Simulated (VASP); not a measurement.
# Be2C (Fm-3m) in VASP: settings compared

Be2C is run at these levels: LDA, r2SCAN, PBE; tasks: single point.

Program: VASP 6.6.1. These are calculated values, not measurements. Logs are shortened: lines on timing, memory, paths and dates and some standing lists are left out, and cuts for length are marked.

**1. The cell of the first run**

It takes space group Fm-3m (No. 225, cubic). Conventional cell: a = 4.321 Å, b = 4.321 Å, c = 4.321 Å, α = 90.00°, β = 90.00°, γ = 90.00°. Within 2.5 Å of C (site symmetry m-3m) lie 8 Be at 1.87 Å. Be (site symmetry -43m) has 4 C at 1.87 Å and 6 Be at 2.16 Å within 2.5 Å.

**2. Single point, LDA**

File INCAR:

```
SYSTEM = Be2C
  PREC = Accurate
  ENCUT = 600
  EDIFF = 1E-6
  ISMEAR = 0
  SIGMA = 0.01
  LREAL = .False.
  LASPH = .True.
  NELM = 120
  ALGO = Normal
  ISIF = 2
  LWAVE = .False.
  LCHARG = .True.
  GGA = CA
  LELF = .True.
  LVHAR = .True.
  NBANDS = 11
  GGA_COMPAT = .False.
```

File KPOINTS:

```
regular mesh
0
Gamma
  6 6 6
  0 0 0
```

File POSCAR:

```
Be2C
1.0
    0.0000000000      2.1604856385      2.1604856385
    2.1604856385      0.0000000000      2.1604856385
    2.1604856385      2.1604856385      0.0000000000
C Be
1 2
Direct
    0.0000000000      0.0000000000      0.0000000000
    0.2500000000      0.2500000000      0.2500000000
    0.7500000000      0.7500000000      0.7500000000
```

Potentials or basis: VASP PAW LDA potentials, release 64 (C, Be).

The run is started by

```console
$ cat potpaw_LDA.64/C/POTCAR potpaw_LDA.64/Be/POTCAR > POTCAR
$ mpirun -np 1 vasp_std > vasp.out
```

OUTCAR:

```text
SYSTEM = Be2C
   PREC = Accurate
   ENCUT = 600
   EDIFF = 1E-6
   ISMEAR = 0
   LREAL = .False.
   LASPH = .True.
   NELM = 120
   ISIF = 2
   GGA = CA

 ion  position               nearest neighbor table
   1  0.000  0.000  0.000-   3 1.87   3 1.87   3 1.87   2 1.87   3 1.87   2 1.87   2 1.87   2 1.87

   2  0.250  0.250  0.250-   1 1.87   1 1.87   1 1.87   1 1.87   3 2.16   3 2.16   3 2.16   3 2.16
                             3 2.16   3 2.16
   3  0.750  0.750  0.750-   1 1.87   1 1.87   1 1.87   1 1.87   2 2.16   2 2.16   2 2.16   2 2.16
                             2 2.16   2 2.16

  LATTYP: Found a face centered cubic cell.
 ALAT       =     4.3209712770

  Lattice vectors:

 A1 = (   0.0000000000,   2.1604856385,   2.1604856385)
 A2 = (   2.1604856385,   0.0000000000,   2.1604856385)
 A3 = (   2.1604856385,   2.1604856385,   0.0000000000)

Analysis of symmetry for initial positions (statically):
=====================================================================
 Subroutine PRICEL returns:
 Original cell was already a primitive cell.

 Routine SETGRP: Setting up the symmetry group for a
 face centered cubic supercell.

 Subroutine GETGRP returns: Found 48 space group operations
 (whereof 48 operations were pure point group operations)
 out of a pool of 48 trial point group operations.

The static configuration has the point symmetry O_h .

Analysis of symmetry for dynamics (positions and initial velocities):
=====================================================================
 Subroutine PRICEL returns:
 Original cell was already a primitive cell.

 Routine SETGRP: Setting up the symmetry group for a
 face centered cubic supercell.

 Subroutine GETGRP returns: Found 48 space group operations
 (whereof 48 operations were pure point group operations)
 out of a pool of 48 trial point group operations.

The dynamic configuration has the point symmetry O_h .

 Subroutine INISYM returns: Found 48 space group operations
 (whereof 48 operations are pure point group operations),
 and found     1 'primitive' translations

----------------------------------------------------------------------------------------

                                     Primitive cell

  volume of cell :      20.1690

  direct lattice vectors                    reciprocal lattice vectors
     0.000000000  2.160485638  2.160485638    -0.231429449  0.231429449  0.231429449
     2.160485638  0.000000000  2.160485638     0.231429449 -0.231429449  0.231429449
     2.160485638  2.160485638  0.000000000     0.231429449  0.231429449 -0.231429449

  length of vectors
     3.055388091  3.055388091  3.055388091     0.400847563  0.400847563  0.400847563

  position of ions in fractional coordinates (direct lattice)
     0.000000000  0.000000000  0.000000000
     0.250000000  0.250000000  0.250000000
     0.750000000  0.750000000  0.750000000

  ion indices of the primitive-cell ions
   primitive index   ion index
                 1           1
                 2           2
                 3           3

----------------------------------------------------------------------------------------

 KPOINTS: regular mesh

Automatic generation of k-mesh.
 Grid dimensions read from file:
 generate k-points for:    6    6    6

 Generating k-lattice:

  Cartesian coordinates                     Fractional coordinates (reciprocal lattice)
    -0.038571575  0.038571575  0.038571575     0.166666667  0.000000000  0.000000000
     0.038571575 -0.038571575  0.038571575     0.000000000  0.166666667  0.000000000
     0.038571575  0.038571575 -0.038571575     0.000000000  0.000000000  0.166666667

  Length of vectors
     0.066807927  0.066807927  0.066807927

  Shift w.r.t. Gamma in fractional coordinates (k-lattice)
     0.000000000  0.000000000  0.000000000

 Subroutine IBZKPT returns following result:
 ===========================================

 Found     16 irreducible k-points:

 Following reciprocal coordinates:
            Coordinates               Weight
  0.000000  0.000000  0.000000      1.000000
  0.166667  0.000000  0.000000      8.000000
  0.333333  0.000000  0.000000      8.000000
  0.500000  0.000000  0.000000      4.000000
  0.166667  0.166667  0.000000      6.000000
  0.333333  0.166667  0.000000     24.000000
[... 8 lines left out ...]
 -0.333333  0.333333  0.166667     24.000000
 -0.333333  0.500000  0.166667     12.000000
   k-points           NKPTS =     16   k-points in BZ     NKDIM =     16   number of bands    NBANDS=     11
   number of dos      NEDOS =    301   number of ions     NIONS =      3
   total plane-waves  NPLWV =  13824
   dimension x,y,z NGX =    24 NGY =   24 NGZ =   24
   dimension x,y,z NGXF=    48 NGYF=   48 NGZF=   48
   ions per type =               1   2
   NGX,Y,Z   is equivalent  to a cutoff of  13.06, 13.06, 13.06 a.u.
   NGXF,Y,Z  is equivalent  to a cutoff of  26.12, 26.12, 26.12 a.u.
 SYSTEM =  Be2C
   PREC   = accura    normal or accurate (medium, high low for compatibility)
   ISTART =      0    job   : 0-new  1-cont  2-samecut
   ICHARG =      2    charge: 1-file 2-atom 10-const
   ISPIN  =      1    spin polarized calculation?
   LNONCOLLINEAR =      F non collinear calculations
   LSORBIT =      F    spin-orbit coupling
   LASPH  =      T    aspherical Exc in radial PAW
   ENCUT  =  600.0 eV  44.10 Ry    6.64 a.u.   6.10  6.10  6.10*2*pi/ulx,y,z
   NELM   =    120;   NELMIN=  2; NELMDL= -5     # of ELM steps
   EDIFF  = 0.1E-05   stopping-criterion for ELM
   LREAL  =      F    real-space projection
   EDIFFG = 0.1E-04   stopping-criterion for IOM
   NSW    =      0    number of steps for IOM
   IBRION =     -1    ionic relax: 0-MD 1-quasi-New 2-CG
   NFREE  =      0    steps in history (QN), initial steepest desc. (CG)
   ISIF   =      2    stress and relaxation
   ISYM   =      2    0-nonsym 1-usesym 2-fastsym
   POTIM  = 0.5000    time-step for ionic-motion
   TEBEG  =    0.0;   TEEND  =   0.0 temperature during run
   PSTRESS=    0.0 pullay stress
   NELECT =       8.0000    total number of electrons
   NUPDOWN=      -1.0000    fix difference up-down
   EMIN   =  10.00;   EMAX   =-10.00  energy-range for DOS
   EFERMI =   0.00;   METHOD = LEGACY
   ISMEAR =     0;   SIGMA  =   0.01  broadening in eV -4-tet -1-fermi 0-gaus
   EFERMI_NEDOS =   21; number of points for ismear=-14 and -15
   IALGO  =     38    algorithm
   IMIX   =      4    mixing-type and parameters
     AMIX     =   0.40;   BMIX     =  1.00
     AMIX_MAG =   1.60;   BMIX_MAG =  1.00
  volume/ion in A,a.u.               =       6.72        45.37
  Fermi-wavevector in a.u.,A,eV,Ry     =   1.202846  2.273050 19.685440  1.446839
  Thomas-Fermi vector in A             =   2.338616
   LORBIT       =      0    0 simple, 1 ext, 2 COOP (PROOUT), +10 PAW based schemes
   GGA     = CA    functional components
   LHFCALC =     F    Hartree Fock is set to
   AEXX    =    0.0000 exact exchange contribution
   IVDW    =     0    specifies the selected vdW correction
   LEPSILON=     F    determine dielectric tensor
   LRPA    =     F    only Hartree local field effects (RPA)
 non-spin polarized calculation
 Gauss-broadening in eV      SIGMA  =   0.01
  energy-cutoff  :      600.00
  volume of cell :       20.17
 maximum number of plane-waves:       692
   NGX = 13   NGY = 13   NGZ = 13

 number of electron       8.0000000 magnetization

 Free energy of the ion-electron system (eV)
  ---------------------------------------------------
  ext. energy  EPLUGINS =         0.00000000
  ---------------------------------------------------
  free energy    TOTEN  =       -19.41234553 eV

  energy without entropy =      -19.41234553  energy(sigma->0) =      -19.41234553

 E-fermi :   7.6873     XC(G=0): -11.5469

 val. band max:        7.5860096629   @ k =   0.0000   0.0000   0.0000
 cond. band min:       8.7632245977   @ k =   0.5000   0.5000   0.0000
 fundamental gap:      1.1772149348
 Fermi energy:         7.6873087292

 k-point     1 :       0.0000    0.0000    0.0000
  band No.  band energies     occupation
      1      -7.3227      2.00000
      2       7.5860      2.00000
      3       7.5860      2.00000
      4       7.5860      2.00000
      5      11.6179      0.00000
      6      11.6179      0.00000
      7      11.6179      0.00000
      8      14.5174      0.00000
      9      20.6475      0.00000
     10      20.6475      0.00000
     11      20.6475      0.00000

 k-point     2 :       0.1667    0.0000    0.0000
  band No.  band energies     occupation
      1      -6.8841      2.00000
      2       4.7336      2.00000
      3       6.8824      2.00000
      4       6.8824      2.00000
      5      12.5960      0.00000
      6      12.5960      0.00000
      7      13.2017      0.00000
      8      15.3971      0.00000
      9      18.9111      0.00000
     10      18.9111      0.00000
     11      21.7611      0.00000

 k-point     3 :       0.3333    0.0000    0.0000
  band No.  band energies     occupation
      1      -5.6370      2.00000
      2       0.9631      2.00000
      3       6.0351      2.00000
      4       6.0351      2.00000
      5      12.8836      0.00000
      6      12.8836      0.00000
      7      14.3222      0.00000
      8      16.7934      0.00000
      9      19.7869      0.00000
     10      19.7869      0.00000
     11      23.8476      0.00000
[... 155 lines left out ...]
 k-point    15 :      -0.3333    0.3333    0.1667
  band No.  band energies     occupation
      1      -3.7112      2.00000
      2       0.0545      2.00000
      3       2.5738      2.00000
      4       3.2729      2.00000
      5      12.9442      0.00000
      6      14.7836      0.00000
      7      17.7982      0.00000
      8      18.3962      0.00000
      9      19.3862      0.00000
     10      21.4583      0.00000
     11      25.2665      0.00000

 k-point    16 :      -0.3333    0.5000    0.1667
  band No.  band energies     occupation
      1      -3.4664      2.00000
      2       1.2607      2.00000
      3       1.6095      2.00000
      4       2.2112      2.00000
      5      11.6076      0.00000
      6      15.1990      0.00000
      7      17.5354      0.00000
      8      19.4696      0.00000
      9      21.2828      0.00000
     10      22.5737      0.00000
     11      24.1539      0.00000

------------------------ aborting loop because EDIFF is reached ----------------------------------------

  FORCE on cell =-STRESS in cart. coord.  units (eV):
  Direction    XX          YY          ZZ          XY          YZ          ZX
  --------------------------------------------------------------------------------------
  -------------------------------------------------------------------------------------
  Total       -0.8884264     -0.8884264     -0.8884264      0.0000000      0.0000000     -0.0000000
  in kB      -70.5745126    -70.5745126    -70.5745126      0.0000000      0.0000000     -0.0000000
  external PRESSURE =     -70.5745126 kB  Pullay stress =       0.0000000 kB

 VOLUME and BASIS-vectors are now :
 -----------------------------------------------------------------------------
  energy-cutoff  :      600.00
  volume of cell :       20.17
      direct lattice vectors                 reciprocal lattice vectors
     0.000000000  2.160485638  2.160485638    -0.231429449  0.231429449  0.231429449
     2.160485638  0.000000000  2.160485638     0.231429449 -0.231429449  0.231429449
     2.160485638  2.160485638  0.000000000     0.231429449  0.231429449 -0.231429449

 POSITION                                       TOTAL-FORCE (eV/Angst)
 -----------------------------------------------------------------------------------
      0.00000      0.00000      0.00000        -0.000000      0.000000      0.000000
      1.08024      1.08024      1.08024         0.000000      0.000000     -0.000000
      3.24073      3.24073      3.24073        -0.000000     -0.000000      0.000000
 -----------------------------------------------------------------------------------
    total drift:                               -0.000000     -0.000000      0.000000

  FREE ENERGIE OF THE ION-ELECTRON SYSTEM (eV)
  ---------------------------------------------------
  free  energy   TOTEN  =       -19.4123455337 eV

  energy  without entropy=      -19.4123455337  energy(sigma->0) =      -19.41234553
```

It took 3.6 s on 1 thread of AMD EPYC 7R43 (Zen 3), shared host; peak memory 0.09 GiB.

Results:

| Item | Value |
| --- | --- |
| Free energy | -19.4123 eV |
| Pressure | -7.1 GPa |
| Band gap on the k mesh | 1.18 eV (least direct gap 4.03 eV) |

Levels at points of the mesh, in eV from the valence-band top:
```tsv
k point	band 1	band 2	band 3	band 4	band 5	band 6	band 7	band 8	band 9
(0.00, 0.00, 0.00)	-14.91	0.00	0.00	0.00	4.03	4.03	4.03	6.93	13.06
(0.50, 0.00, 0.00)	-12.03	-8.72	-1.85	-1.85	4.93	4.93	7.18	9.75	14.39
(0.50, 0.50, 0.00)	-11.30	-6.72	-4.77	-4.77	1.18	5.84	13.15	13.15	15.27
```

Caveat: the cell stands under tension. A k mesh can miss the band edges.

**3. Single point, r2SCAN**

POSCAR is that of step 2.

File INCAR.step1:

```
SYSTEM = Be2C
ALGO = Normal
EDIFF = 1E-5
ENCUT = 660
GGA = PE
GGA_COMPAT = .False.
ISMEAR = 0
LASPH = .True.
LCHARG = .False.
LREAL = .False.
LWAVE = .True.
NBANDS = 11
NELM = 120
PREC = Accurate
SIGMA = 0.01
```

File INCAR.step2:

```
SYSTEM = Be2C
ALGO = Normal
EDIFF = 1E-6
ENCUT = 660
GGA_COMPAT = .False.
ISIF = 2
ISMEAR = 0
ISTART = 1
LASPH = .True.
LCHARG = .False.
LMIXTAU = .True.
LREAL = .False.
LWAVE = .False.
METAGGA = R2SCAN
NBANDS = 11
NELM = 120
PREC = Accurate
SIGMA = 0.01
```

File KPOINTS:

```
k-points
0
Gamma
  4 4 4
  0 0 0
```

Potentials or basis: VASP PAW PBE potentials, release 64 (C, Be).

The run is started by

```console
$ cat potpaw_PBE.64/C/POTCAR potpaw_PBE.64/Be/POTCAR > POTCAR
$ cp INCAR.step1 INCAR
$ mpirun -np 1 vasp_std > vasp.out
$ cp INCAR.step2 INCAR
$ mpirun -np 1 vasp_std > vasp.out
```

Wall time 19 s (1 thread of AMD EPYC 7R43 (Zen 3), shared host); peak memory 0.12 GiB.

It converged, with:

```yaml
Free_energy: -19.3878 eV
Pressure: 0.9 GPa
Band_gap_on_the_k_mesh: 1.50 eV (least direct gap 4.60 eV)
```

Levels at points of the mesh, in eV from the valence-band top:
```csv
k point,band 2,band 3,band 4,band 5,band 6,band 7
"(0.00, 0.00, 0.00)",0.00,0.00,0.00,4.60,4.60,4.60
"(0.50, 0.00, 0.00)",-9.13,-1.92,-1.92,5.52,5.52,7.61
"(0.50, 0.50, 0.00)",-7.16,-4.94,-4.94,1.50,6.18,14.45
```

Caveat: the k points lie up to 0.63 Å⁻¹ apart; the PAW data sets were made with another functional, which shifts forces and pressure a little. A k mesh can miss the band edges.

**4. Single point, r2SCAN**

POSCAR is that of step 3.

File INCAR.step1:

```
ALGO = Normal
EDIFF = 1E-5
ENCUT = 660
GGA = PE
GGA_COMPAT = False
ISMEAR = 0
LASPH = True
LCHARG = False
LREAL = False
LWAVE = True
NBANDS = 11
NELM = 120
PREC = Accurate
SIGMA = 0.01
```

File INCAR.step2:

```
ALGO = Normal
EDIFF = 1E-6
ENCUT = 660
GGA_COMPAT = False
ISIF = 2
ISMEAR = 0
ISTART = 1
LASPH = True
LCHARG = False
LMIXTAU = True
LREAL = False
LWAVE = False
METAGGA = R2SCAN
NBANDS = 11
NELM = 120
PREC = Accurate
SIGMA = 0.01
```

File KPOINTS:

```
k-points
0
Gamma
  6 6 6
```

The run is started by

```console
$ cat potpaw_PBE.64/C/POTCAR potpaw_PBE.64/Be/POTCAR > POTCAR
$ cp INCAR.step1 INCAR
$ mpirun -np 1 vasp_std > vasp.out
$ cp INCAR.step2 INCAR
$ mpirun -np 1 vasp_std > vasp.out
```

Wall time 28 s (1 thread of AMD EPYC 7R43 (Zen 3), shared host); peak memory 0.12 GiB.

It converged, with:

```
Free energy            : -19.4702 eV
Pressure               : 0.8 GPa
Band gap on the k mesh : 1.52 eV (least direct gap 4.63 eV)
```

Levels at points of the mesh, in eV from the valence-band top:
```csv
k point,band 2,band 3,band 4,band 5,band 6,band 7
"(0.00, 0.00, 0.00)",0.00,0.00,0.00,4.63,4.63,4.63
"(0.50, 0.00, 0.00)",-9.11,-1.91,-1.91,5.54,5.54,7.62
"(0.50, 0.50, 0.00)",-7.15,-4.93,-4.93,1.52,6.21,14.46
```

Caveat: the PAW data sets were made with another functional, which shifts forces and pressure a little. A k mesh can miss the band edges.

**5. Single point, PBE**

File INCAR:

```
PREC = Accurate ; ENCUT = 600
EDIFF = 1E-6 ; ISMEAR = 0
SIGMA = 0.01 ; LREAL = False
LASPH = True ; NELM = 120
ALGO = Normal ; ISIF = 2
LWAVE = False ; LCHARG = False
GGA = PE ; NBANDS = 11
GGA_COMPAT = False
```

File KPOINTS:

```
regular mesh
0
Gamma
  10 10 10
```

POSCAR is that of step 4.

The run is started by

```console
$ cat potpaw_PBE.64/C/POTCAR potpaw_PBE.64/Be/POTCAR > POTCAR
$ mpirun -np 1 vasp_std > vasp.out
```

Wall time 9.6 s (1 thread of AMD EPYC 7R43 (Zen 3), shared host); peak memory 0.1 GiB.

The run converged. Its results:

* Free energy: -17.4563 eV
* Pressure: 1.3 GPa
* Band gap on the k mesh: 1.16 eV (least direct gap 4.14 eV)

Levels at points of the mesh, in eV from the valence-band top:
```tsv
k point	band 1	band 2	band 3	band 4	band 5	band 6	band 7	band 8	band 9
(0.00, 0.00, 0.00)	-15.08	0.00	0.00	0.00	4.14	4.14	4.14	6.81	13.21
(0.50, 0.00, 0.00)	-12.20	-8.76	-1.84	-1.84	5.02	5.02	7.07	9.85	14.57
(0.50, 0.50, 0.00)	-11.45	-6.79	-4.75	-4.75	1.16	5.77	13.31	13.31	15.39
```

A k mesh can miss the band edges.

**6. The runs side by side**

```tsv
level	potentials or basis	k mesh	cutoff (eV)	gap on the mesh (eV)	pressure (GPa)
LDA	VASP PAW LDA potentials, release 64 (C, Be)	6 × 6 × 6	600	1.18	-7.1
r2SCAN	VASP PAW PBE potentials, release 64 (C, Be)	4 × 4 × 4	660	1.50	0.9
r2SCAN	VASP PAW PBE potentials, release 64 (C, Be)	6 × 6 × 6	660	1.52	0.8
PBE	VASP PAW PBE potentials, release 64 (C, Be)	10 × 10 × 10	600	1.16	1.3
```

Alike in all rows: task single point; no spin polarisation; cell as given; smearing gaussian 0.01 eV.

Caveats: some runs use coarse meshes; the PAW data sets were made with another functional, which shifts forces and pressure a little (at least some runs); the cell stands under tension (at least some runs).

Absolute energies hang on the potentials; compare differences alone.
